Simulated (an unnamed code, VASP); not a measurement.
**One calculation of B, two programs**

```
B
1.0
     2.60434    0.00000    0.00000
    -1.30217    2.25542    0.00000
     0.00000    0.00000    8.50569
B
8
Direct
  0.00000 0.00000 0.09375
  0.00000 0.00000 0.59375
  0.00000 0.00000 0.40625
  0.00000 0.00000 0.90625
  0.33333 0.66667 0.15625
  0.66667 0.33333 0.65625
  0.33333 0.66667 0.34375
  0.66667 0.33333 0.84375
```

Alike in both runs: task relaxation of cell and atoms; functional PBE; k mesh 9 × 9 × 2; occupations gaussian, width 0.1 eV; no spin polarisation.

|  | VASP | unnamed code |
| --- | --- | --- |
| version | VASP 6.6.1 | unnamed code |
| potentials or method | VASP PAW PBE potentials, release 64 (B), cutoff 600 eV | scalar-relativistic, plane waves, PAW |
| valence electrons in the cell | 24 | 24 |

|  | VASP | unnamed code | unnamed code less VASP |
| --- | --- | --- | --- |
| gap on the k mesh at the Fermi level, each at its own relaxed structure (eV) | none | none | - |
| relaxed volume (Å³/atom) | 7.91 | 7.92 | +0.014 |
| relaxed cell length with the largest relative difference (Å) | 2.989 | 2.990 | +0.0018 |

A gap of «none» marks a metal or a gap that the smearing closes.

The k mesh is coarse, so the values compare programs but aren't converged. Noted on VASP's run: the volume moved by over 15 %.
